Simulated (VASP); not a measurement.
Crystal: TiO2 (rutile type).

```
Ti O
1.0
     4.49644    0.00000    0.00000
     0.00000    4.49644    0.00000
     0.00000    0.00000    2.96765
Ti O
2 4
Direct
  0.00000 0.00000 0.00000
  0.50000 0.50000 0.50000
  0.30500 0.30500 0.00000
  0.69500 0.69500 0.00000
  0.80500 0.19500 0.50000
  0.19500 0.80500 0.50000
```

```yaml
Program: VASP 6.6.1
Task: relaxation of cell and atoms
Functional: PBE
Potentials_or_basis: VASP PAW PBE potentials, release 64 (Ti_sv, O)
Cutoff: 600 eV
k_mesh: 8 × 8 × 11
Occupations: fermi-dirac, width 0.08 eV
Spin: no spin polarisation
```

At the start: pressure 15.3 GPa; volume 10.00 Å³/atom.

**Question.** Where does the relaxation end?

**Answer.** Over 14 steps the energy falls by 33.5 meV/atom and the volume is 10.67 Å³/atom (+6.7 %); space group P4_2/mnm (No. 136, to 0.1 Å) before and after.

The path:
| step | energy change (eV) | largest force (eV/Å) | pressure (GPa) | volume (Å³) |
| --- | --- | --- | --- | --- |
| 1 | 0.0000 | 0.2596 | 15.26 | 60.00 |
| 2 | 0.0554 | 0.4457 | -14.47 | 68.65 |
| 3 | -0.1778 | 0.1025 | -0.57 | 63.84 |
| 4 | -0.1778 | 0.0961 | -0.32 | 63.76 |
| 5 | -0.1991 | 0.0359 | 0.02 | 63.91 |
| 6 | -0.2012 | 0.0116 | 0.22 | 63.96 |
| 7 | -0.2012 | 0.0086 | 0.23 | 63.96 |
| 8 | -0.2012 | 0.0103 | -0.20 | 64.11 |
| 9 | -0.2012 | 0.0098 | -0.03 | 64.03 |
| 10 | -0.2012 | 0.0095 | -0.03 | 64.03 |
| 11 | -0.2012 | 0.0094 | 0.07 | 64.00 |
| 12 | -0.2012 | 0.0098 | 0.05 | 64.03 |
| 13 | -0.2012 | 0.0102 | 0.06 | 64.03 |
| 14 | -0.2013 | 0.0041 | -0.03 | 64.04 |

Final structure:
```cif
data_structure
_symmetry_space_group_name_H-M 'P 1'
_symmetry_Int_Tables_number 1
_cell_length_a 4.6460
_cell_length_b 4.6460
_cell_length_c 2.9668
_cell_angle_alpha 90.000
_cell_angle_beta 90.000
_cell_angle_gamma 90.000
_cell_volume 64.04
loop_
_atom_site_label
_atom_site_type_symbol
_atom_site_fract_x
_atom_site_fract_y
_atom_site_fract_z
_atom_site_occupancy
Ti1 Ti 0.00000 0.00000 0.00000 1
Ti2 Ti 0.50000 0.50000 0.50000 1
O1 O 0.30497 0.30497 0.00000 1
O2 O 0.69503 0.69503 0.00000 1
O3 O 0.80497 0.19503 0.50000 1
O4 O 0.19503 0.80497 0.50000 1
```

The PBE cell relaxation behind this (6 atoms in its input) took 8.6 min of wall time on one MPI rank of Intel Xeon Platinum 8488C (Sapphire Rapids). Launch command: `mpirun -np 1 vasp_std > vasp.out`. The host was shared with other jobs, which can slow a run.
